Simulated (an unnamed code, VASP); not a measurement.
One calculation of LiSe6, two programs

File INCAR:

```
SYSTEM = LiSe6
ALGO     = Normal         ! electronic algorithm
EDIFF    = 1E-6           ! SCF threshold, eV
EDIFFG   = -0.04          ! ionic threshold
ENCUT    = 600            ! plane-wave cutoff, eV
GGA      = PE             ! functional
IBRION   = 2              ! ionic algorithm
ISIF     = 3              ! what is computed and relaxed
ISMEAR   = 0              ! smearing method
LASPH    = .True.         ! aspherical terms in the spheres
LCHARG   = .False.        ! write CHGCAR
LREAL    = .False.        ! projectors in reciprocal space
LWAVE    = .False.        ! write WAVECAR
NELM     = 80             ! most SCF steps
NSW      = 90             ! ionic steps
PREC     = Accurate       ! precision mode
SIGMA    = 0.1            ! smearing width, eV
```

Contents of KPOINTS:

```
k-points
0
Gamma
  4 4 4
  0 0 0
```

POSCAR

```
LiSe6
1.0
    5.6698243700      0.0000000000      0.0000000000
    0.0000000000      5.6698243700      0.0000000000
    0.0000000000      0.0000000000      5.6698243700
Li Se
1 6
Direct
    0.0000000000      0.0000000000      0.0000000000
    0.7985550200      0.5000000000      0.5000000000
    0.2014449800      0.5000000000      0.5000000000
    0.5000000000      0.5000000000      0.7985550200
    0.5000000000      0.5000000000      0.2014449800
    0.5000000000      0.2014449800      0.5000000000
    0.5000000000      0.7985550200      0.5000000000
```

Input for the unnamed code:

```yaml
crystal:
  lattice:
    - [5.66982437, 0.0, 0.0]
    - [0.0, 5.66982437, 0.0]
    - [0.0, 0.0, 5.66982437]
  atoms:
    - { symbol: Li, position: [0.0, 0.0, 0.0] }
    - { symbol: Se, position: [0.79855502, 0.5, 0.5] }
    - { symbol: Se, position: [0.20144498, 0.5, 0.5] }
    - { symbol: Se, position: [0.5, 0.5, 0.79855502] }
    - { symbol: Se, position: [0.5, 0.5, 0.20144498] }
    - { symbol: Se, position: [0.5, 0.20144498, 0.5] }
    - { symbol: Se, position: [0.5, 0.79855502, 0.5] }
basis:
  ecutwfc: 420
kpoints:
  mp_grid: { grid: [4, 4, 4] }
hamiltonian:
  xc: pbe
scf:
  occupations: { method: gaussian, width: 0.1 }
  lower_state_search: "off"
output:
  forces: true
  stress: true
  eigenvalues: true
relax:
  adjacent_minimum: "off"
  f_tol: 0.04
  max_steps: 70
  cell: { stress_tol: 0.4 }
```

Change from the starting cell: species swapped into the YbB6 type (Pm-3m, No. 221).

Alike in both runs: task relaxation of cell and atoms; functional PBE; k mesh 4 × 4 × 4; occupations gaussian, width 0.1 eV; no spin polarisation.

|  | VASP | unnamed code |
| --- | --- | --- |
| version | VASP 6.6.1 | unnamed code |
| potentials or method | VASP PAW PBE potentials, release 64 (Li_sv, Se), cutoff 600 eV | scalar-relativistic, plane waves, PAW |
| valence electrons in the cell | 39 | 99 |

```csv
,VASP,unnamed code,unnamed code less VASP
"gap on the k mesh at the Fermi level, each at its own relaxed structure (eV)",none,none,-
relaxed volume (Å³/atom),43.63,43.70,+0.068
relaxed length of the cell vector where the two differ most in proportion (Å),6.734,6.738,+0.0035
```

A gap of «none» marks a metal or a gap that the smearing closes. VASP's potentials hold 39 valence electrons a cell and the unnamed code's 99, so a difference there can come from the potentials and not from the codes.

Noted on VASP's run: the cutoff is under 1.25 times that of the potentials, so the pressure is a little rough; the volume moved by over 15 %; too few bands were computed for a metal, which touches its energy and stress.

How long it took:

- unnamed code: 123 s of wall time on 1 thread of an Intel Xeon Platinum 8259CL (Skylake/Cascade Lake), started by `dft run input.yaml --threads 1 --pin off --max-ram 2048MiB --backend cpu --events-out ev --progress --plain --runs-dir out`.

Each run was timed once on a shared host, so it is rough. The unnamed code's time covers its whole relaxation, of 11 steps. The unnamed code was a development build.
